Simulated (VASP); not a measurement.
Here is a VASP 6.6.1 calculation.

The input INCAR:

```
ALGO = Normal ; EDIFF = 1E-6
ENCUT = 520 ; GGA = PE
GGA_COMPAT = False ; ISIF = 2
ISMEAR = -1 ; LASPH = True
LCHARG = True ; LELF = True
LREAL = Auto ; LVHAR = True
LWAVE = False ; NBANDS = 86
NELECT = 130.0 ; NELM = 120
PREC = Accurate ; SIGMA = 0.01
```

The input KPOINTS:

```
Automatic mesh
0
Gamma
  2 2 2
  0.5 0.5 0.5
```

POSCAR

```
Al16N15O
1.0
    6.2604124029      0.0000000578      0.0000000000
   -3.1302062515      5.4216761502      0.0000000000
    0.0000000000      0.0000000000     10.0361163407
Al N O
16 15 1
Direct
    0.3352734239      0.1667184827      0.2491987913
    0.1686350435      0.3337290380      0.5014767431
    0.3316540871      0.1702236615      0.7506449420
    0.1660611694      0.3360704117      1.0054451545
    0.3367780615      0.6704164975      0.2561984453
    0.1551635835      0.8317257540      0.5016509558
    0.3241163212      0.6684380328      0.7567183557
    0.1662087096      0.8370507534      0.9958918150
    0.8322286718      0.1659738532      0.2566412813
    0.6706710448      0.3503152476      0.5023276342
    0.8339681936      0.1780832424      0.7568063467
    0.6651321689      0.3357800859      0.9958299013
    0.8417294317      0.6606819021      0.2295322779
    0.6697613006      0.8299102147      0.5216986589
    0.8235513657      0.6774511026      0.7350160347
    0.6657717762      0.8367225236      0.9980720513
    0.3363576859      0.1652199443      0.4372579444
    0.1685796151      0.3341438370      0.1944183574
    0.3300222069      0.1721527000      0.9393615353
    0.1660440247      0.3362843857      0.6932983843
    0.3391849671      0.6733085876      0.4456330709
    0.1791058059      0.8392579971      0.1827481761
    0.3274714441      0.6659441695      0.9451189561
    0.1675177977      0.8359818262      0.6938134238
    0.8287801791      0.1627552999      0.4463311175
    0.6628145327      0.3229671898      0.1828983423
    0.8361958479      0.1748432893      0.9452751839
    0.6658349348      0.3339941282      0.6947408681
    0.6720011485      0.8314799656      0.1911164971
    0.8308632348      0.6712494467      0.9380100308
    0.6521769677      0.8502720555      0.7118434004
    0.8895088370      0.6146148659      0.3964765046
```

Potentials or basis: VASP PAW PBE potentials, release 64 (Al, N, O).

Command:

```bash
$ cat potpaw_PBE.64/Al/POTCAR potpaw_PBE.64/N/POTCAR potpaw_PBE.64/O/POTCAR > POTCAR
$ mpirun -np 1 vasp_std > vasp.out
```

**Question.** What does it give for the largest force?

**Answer.** 0.561 eV/Å.

Forces on the atoms (eV/Å):
```
Al   0.104 -0.051 -0.214
Al  -0.110  0.051 -0.133
Al   0.233 -0.137 -0.042
Al  -0.101  0.063 -0.081
Al   0.092 -0.061 -0.122
Al   0.001 -0.105 -0.105
Al   0.105  0.027 -0.055
Al  -0.092  0.102 -0.120
Al   0.096 -0.040 -0.094
Al   0.118  0.011 -0.103
Al   0.026 -0.109 -0.063
Al  -0.152  0.049 -0.103
Al   0.118 -0.079 -0.075
Al  -0.152  0.132 -0.232
Al   0.209 -0.101  0.067
Al  -0.127  0.067 -0.079
N   -0.311  0.208  0.419
N   -0.187  0.099  0.159
N    0.099 -0.077  0.097
N   -0.119  0.073 -0.044
N    0.171 -0.090  0.160
N   -0.155  0.086  0.099
N    0.183 -0.094  0.047
N   -0.225  0.172  0.094
N    0.126 -0.095  0.144
N   -0.146  0.130  0.108
N    0.214 -0.122  0.032
N   -0.255  0.082  0.071
N   -0.159  0.044  0.037
N    0.185 -0.101  0.115
N   -0.091  0.038  0.062
O    0.302 -0.173 -0.047
```

Caveat: the k points lie up to 0.58 Å⁻¹ apart; the cell carries a net charge on a neutralising background, which shifts energy and pressure.

Time and hardware: the PBE single point behind this (32 atoms in its input) took 15 min of wall time on one MPI rank of virtual AMD Turin. The host was shared, so the time is rough.
